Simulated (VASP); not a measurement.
Set up this calculation in VASP 6.6.1, as the native input.

* Task: single point
* Functional: PBE
* Potentials or basis: VASP PAW PBE potentials, release 64 (Mg, Sb)
* Cutoff: 520 eV
* k mesh: 4 × 4 × 2
* Occupations: fermi-dirac, width 0.1 eV
* Spin: no spin polarisation
* Dipole correction: no
* Further INCAR settings: ALGO = Normal; EDIFF = 1e-06; NBANDS = 16

The structure of Mg3Sb2 lies in POSCAR:

```
Mg3Sb2
1.0
    4.6513765300      0.0000003100      0.0000000000
   -2.3256880000      4.0282103900      0.0000000000
    0.0000000000      0.0000000000      7.3536810000
Mg Sb
3 2
Direct
    0.3119723473      0.6495027940      0.6780026221
    0.7388057037      0.4382017323      0.3788871179
   -0.0989423019     -0.0319655522     -0.0193640437
    0.3453630698      0.6965507313      0.2426518093
    0.6642511559      0.2923230616      0.7498575203
```

These files were run (other wordings do the same):

INCAR

```
SYSTEM = Mg3Sb2
ALGO     = Normal         ! electronic algorithm
EDIFF    = 1E-6           ! SCF threshold, eV
ENCUT    = 520            ! plane-wave cutoff, eV
GGA      = PE             ! functional
ISIF     = 2              ! what is computed and relaxed
ISMEAR   = -1             ! smearing method
LASPH    = .TRUE.         ! aspherical terms in the spheres
LCHARG   = .FALSE.        ! write CHGCAR
LREAL    = .FALSE.        ! projectors in reciprocal space
LWAVE    = .FALSE.        ! write WAVECAR
NBANDS   = 16             ! bands
NELM     = 100            ! most SCF steps
PREC     = Accurate       ! precision mode
SIGMA    = 0.1            ! smearing width, eV
```

KPOINTS

```
k-points
0
G
  4 4 2
  0 0 0
```

Potentials or basis: VASP PAW PBE potentials, release 64 (Mg, Sb).

The run is started by

```sh
$ cat potpaw_PBE.64/Mg/POTCAR potpaw_PBE.64/Sb/POTCAR > POTCAR
$ mpirun -np 1 vasp_std > vasp.out
```

Results of the run:

The pressure is 1.6 GPa, the largest force is 1.354 eV/Å and the band gap on the k mesh is zero (band 8 reaches 4.32 eV, above the bottom of band 9 at 4.22 eV).

Caveat: the k points lie up to 0.43 Å⁻¹ apart; spin-orbit coupling is left out, which moves the levels of the heavy elements; forces of over 1 eV/Å act on the atoms, so gaps and moduli don't describe the material at rest.

Run time: 55 s on 1 thread of AMD EPYC 7R43 64-Core Processor (Zen 3), with other jobs on the host, peak memory 0.22 GiB.
